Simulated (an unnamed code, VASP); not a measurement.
## SnO2 in VASP and in the unnamed code

Contents of INCAR:

```
ALGO = Normal
EDIFF = 1E-6
EDIFFG = -0.005
ENCUT = 600
IBRION = 2
ISIF = 3
ISMEAR = 0
LASPH = T
LCHARG = F
LREAL = F
LWAVE = F
NELM = 100
NSW = 100
PREC = Accurate
SIGMA = 0.02
```

The input KPOINTS:

```
k-points
0
Gamma
  6 6 6
```

The input POSCAR:

```
SnO2
1.0
    5.0679172417      0.0000000000      0.0000000000
    0.0000000000      5.0679172417      0.0000000000
    0.0000000000      0.0000000000      5.0679172417
Sn O
4 8
Direct
    0.0000000000      0.5000000000      0.5000000000
    0.5000000000      0.5000000000      0.0000000000
    0.5000000000      0.0000000000      0.5000000000
    0.0000000000      0.0000000000      0.0000000000
    0.3396403698      0.1603596302      0.8396403698
    0.1603596302      0.8396403698      0.3396403698
    0.8396403698      0.3396403698      0.1603596302
    0.6603596302      0.6603596302      0.6603596302
    0.3396403698      0.3396403698      0.3396403698
    0.1603596302      0.6603596302      0.8396403698
    0.8396403698      0.1603596302      0.6603596302
    0.6603596302      0.8396403698      0.1603596302
```

Input for the unnamed code:

```yaml
crystal:
  lattice:
    - [5.0679172417, 0.0, 0.0]
    - [0.0, 5.0679172417, 0.0]
    - [0.0, 0.0, 5.0679172417]
  atoms:
    - { symbol: Sn, position: [0.0, 0.5, 0.5] }
    - { symbol: Sn, position: [0.5, 0.5, 0.0] }
    - { symbol: Sn, position: [0.5, 0.0, 0.5] }
    - { symbol: Sn, position: [0.0, 0.0, 0.0] }
    - { symbol: O, position: [0.3396403698, 0.1603596302, 0.8396403698] }
    - { symbol: O, position: [0.1603596302, 0.8396403698, 0.3396403698] }
    - { symbol: O, position: [0.8396403698, 0.3396403698, 0.1603596302] }
    - { symbol: O, position: [0.6603596302, 0.6603596302, 0.6603596302] }
    - { symbol: O, position: [0.3396403698, 0.3396403698, 0.3396403698] }
    - { symbol: O, position: [0.1603596302, 0.6603596302, 0.8396403698] }
    - { symbol: O, position: [0.8396403698, 0.1603596302, 0.6603596302] }
    - { symbol: O, position: [0.6603596302, 0.8396403698, 0.1603596302] }
basis:
  ecutwfc: 420
kpoints:
  mp_grid: { grid: [6, 6, 6] }
hamiltonian:
  xc: lda
scf:
  occupations: { method: gaussian, width: 0.02 }
output:
  forces: true
  stress: true
  eigenvalues: true
  write_density: true
  write_potential: true
  elf: true
  volumetric_format: npy
relax:
  adjacent_minimum: "off"
  f_tol: 0.005
  max_steps: 80
  cell: { stress_tol: 0.05 }
```

Alike in both runs: task relaxation of cell and atoms; functional LDA; k mesh 6 × 6 × 6; occupations gaussian, width 0.02 eV; no spin polarisation.

```csv
,VASP,unnamed code
version,VASP 6.6.1,unnamed code
potentials or method,"VASP PAW LDA potentials, release 64 (Sn_d, O)","scalar-relativistic, plane waves, PAW"
plane-wave cutoff (eV),600,420
valence electrons in the cell,104,104
```

The unnamed code gave:

| Item | Value |
| --- | --- |
| gap on the k mesh at the Fermi level, each at its own relaxed structure (eV) | 1.09 |
| relaxed volume (Å³/atom) | 10.85 |
| relaxed length of the cell vector where the two differ most in proportion (Å) | 5.068 |

Estimate VASP's values.

gap on the k mesh at the Fermi level, each at its own relaxed structure (eV): 1.09; relaxed volume (Å³/atom): 10.89; relaxed length of the cell vector where the two differ most in proportion (Å): 5.074.

LDA's correlation is that of Perdew and Zunger in VASP and of Perdew and Wang (1992) in the unnamed code.

Cost of the runs:

- unnamed code: 37 s of wall time on 2 threads of an Intel Xeon at 2.5 GHz (Skylake/Cascade Lake), started by `dft run input.yaml --threads 2 --pin off --max-ram 5120MiB --backend cpu --events-out ev --progress --plain --runs-dir out`.

Each time is that of a single run on a shared host, so it is rough. The unnamed code's time covers its whole relaxation, of 2 steps. The unnamed code was a development build.
